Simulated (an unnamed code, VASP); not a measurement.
Two plane-wave programs on H4Os

```
H Os
1.0
     4.13036   -4.13036    0.00000
     4.13036    4.13036    0.00000
     0.00000    0.00000    3.79679
H Os
4 1
Direct
  0.69500 0.30500 0.00000
  0.30500 0.69500 0.00000
  0.80500 0.80500 0.50000
  0.19500 0.19500 0.50000
  0.00000 0.00000 0.00000
```

Change from the starting cell: ordered vacancies on the cation sites of rutile (Cmmm, No. 65).

Alike in both runs: task relaxation of cell and atoms; functional PBE; k mesh 4 × 4 × 4; occupations gaussian, width 0.1 eV; no spin polarisation.

|  | VASP | unnamed code |
| --- | --- | --- |
| version | VASP 6.6.1 | unnamed code |
| potentials or method | VASP PAW PBE potentials, release 64 (H, Os_sv_GW), cutoff 560 eV | scalar-relativistic, plane waves, PAW |
| valence electrons in the cell | 20 | 20 |

The unnamed code gave:

```
gap on the k mesh at the Fermi level, each at its own relaxed structure (eV)  : none
relaxed volume (Å³/atom)                                                      : 6.52
relaxed length of the cell vector where the two differ most in proportion (Å) : 3.653
```

Question: What did VASP give for the same quantities?

Answer: gap on the k mesh at the Fermi level, each at its own relaxed structure (eV): none; relaxed volume (Å³/atom): 9.43; relaxed length of the cell vector where the two differ most in proportion (Å): 4.775.

A gap of «none» marks a metal or a gap that the smearing closes. One of these differences is far larger than is usual between the two programs; its cause wasn't traced.

The k mesh is coarse, so the values compare programs but aren't converged. Neither program's run includes spin-orbit coupling. Noted on VASP's run: the volume moved by over 15 %.

Time and hardware:

|  | VASP | unnamed code |
| --- | --- | --- |
| wall time | not given | 56 s |
| run on | 1 core | 1 thread |
| processor | Intel Xeon 6975P-C (Granite Rapids) | Arm Neoverse V2 |
| launch command | `mpirun -np 1 vasp_std > vasp.out` | `dft run input.yaml --threads 1 --pin off --max-ram 2048MiB --backend cpu --events-out ev --progress --plain --runs-dir out` |

Each time is that of a single run on a host shared with other jobs, which can slow it. The unnamed code's time covers its whole relaxation, of 26 steps. The unnamed code was a development build. These times show the scale of the cost.
